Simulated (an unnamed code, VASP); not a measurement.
InBi in VASP and in the unnamed code

```
In Bi
1.0
     0.00000    3.38354    3.38354
     3.38354    0.00000    3.38354
     3.38354    3.38354    0.00000
In Bi
1 1
Direct
  0.00000 0.00000 0.00000
  0.75000 0.75000 0.75000
```

Alike in both runs: task single point; functional PBEsol; k mesh 9 × 9 × 9; occupations fermi-dirac, width 0.05 eV; no spin polarisation.

```csv
,VASP,unnamed code
version,VASP 6.6.1,unnamed code
potentials or method,"VASP PAW PBE potentials, release 64 (In_d, Bi_d), cutoff 520 eV","all-electron LAPW, scalar-relativistic"
```

|  | VASP | unnamed code | unnamed code less VASP |
| --- | --- | --- | --- |
| pressure (GPa) | -0.7 | -0.7 | +0.06 |

VASP's potentials were made for PBE, not for PBEsol. The unnamed code ran all-electron here, and VASP with PAW potentials.

Spin-orbit coupling is off throughout.

Time and hardware:

|  | VASP | unnamed code |
| --- | --- | --- |
| wall time | not given | 48 s |
| run on | 1 core | 1 thread |
| processor | AMD EPYC 9R45 (Zen 5) | Arm Neoverse V1 |
| launch command | `mpirun -np 1 vasp_std > vasp.out` | `dft run input.yaml --threads 1 --pin off --max-ram 2048MiB --backend cpu --events-out ev --progress --plain --runs-dir out` |

Each run was timed once on a host shared with other jobs, which can slow it. A run may also have computed things that aren't shown. The unnamed code was a development build.
